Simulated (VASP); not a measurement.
A run of VASP 6.6.1:

Contents of INCAR:

```
SYSTEM = Zr
  PREC = Accurate
  ENCUT = 500
  EDIFF = 1E-6
  ISMEAR = -1
  SIGMA = 0.05
  LREAL = .False.
  LASPH = .True.
  NELM = 120
  ALGO = Normal
  ISIF = 2
  LWAVE = .False.
  LCHARG = .True.
  GGA = PE
  LELF = .True.
  LVHAR = .True.
  NBANDS = 19
  GGA_COMPAT = .False.
```

The input KPOINTS:

```
Automatic mesh
0
Gamma
  9 9 5
  0 0 0
```

POSCAR

```
Zr
1.0
    3.2320000000      0.0000000000      0.0000000000
   -1.6160000000      2.7989940000      0.0000000000
    0.0000000000      0.0000000000      5.1470000000
Zr
2
Direct
    0.3333333333      0.6666666667      0.2500000000
    0.6666666667      0.3333333333      0.7500000000
```

Potentials or basis: VASP PAW PBE potentials, release 64 (Zr_sv).

Launch:

```console
$ cat potpaw_PBE.64/Zr_sv/POTCAR > POTCAR
$ mpirun -np 1 vasp_std > vasp.out
```

Hardware: 1 thread of Intel(R) Xeon(R) Processor (Emerald Rapids), with other jobs on the host.

Problem. How long does it take, and how much memory?

Solution. Wall time 19 s on 1 thread of Intel(R) Xeon(R) Processor (Emerald Rapids), with other jobs on the host, peak memory 0.17 GiB. Counts: scf iterations 11, k points 36.
